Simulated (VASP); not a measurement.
Wanted: the native input for a VASP 6.6.1 run.

```
Task                   : single point
Functional             : LDA
Potentials or basis    : VASP PAW LDA potentials, release 64 (Zn, Se)
Cutoff                 : 500 eV
k mesh                 : 8 × 8 × 8
Occupations            : gaussian, width 0.02 eV
Spin                   : no spin polarisation
Dipole correction      : no
Further INCAR settings : ALGO = Normal; EDIFF = 1e-06; NBANDS = 16
```

The structure of ZnSe lies in POSCAR:

```
ZnSe
1.0
    0.0000000000      2.7837635926      2.7837635926
    2.7837635926      0.0000000000      2.7837635926
    2.7837635926      2.7837635926      0.0000000000
Zn Se
1 1
Direct
    0.0000000000      0.0000000000      0.0000000000
    0.2500000000      0.2500000000      0.2500000000
```

One way to write it, as run:

INCAR

```
PREC     = Accurate       # precision mode
ENCUT    = 500            # plane-wave cutoff, eV
EDIFF    = 1E-6           # SCF threshold, eV
ISMEAR   = 0              # smearing method
SIGMA    = 0.02           # smearing width, eV
LREAL    = False          # projectors in reciprocal space
LASPH    = True           # aspherical terms in the spheres
NELM     = 120            # most SCF steps
ALGO     = Normal         # electronic algorithm
ISIF     = 2              # what is computed and relaxed
LWAVE    = False          # write WAVECAR
LCHARG   = False          # write CHGCAR
GGA      = CA             # functional
NBANDS   = 16             # bands
GGA_COMPAT= False
```

KPOINTS

```
regular mesh
0
Gamma
  8 8 8
```

Potentials or basis: VASP PAW LDA potentials, release 64 (Zn, Se).

The run is started by

```sh
$ cat potpaw_LDA.64/Zn/POTCAR potpaw_LDA.64/Se/POTCAR > POTCAR
$ mpirun -np 1 vasp_std > vasp.out
```

It gave:

```
Pressure               : 0.4 GPa
Band gap on the k mesh : 1.29 eV
```

Run time: 16 s on 1 thread of AMD EPYC 7R13, on a shared host, peak memory 0.15 GiB.
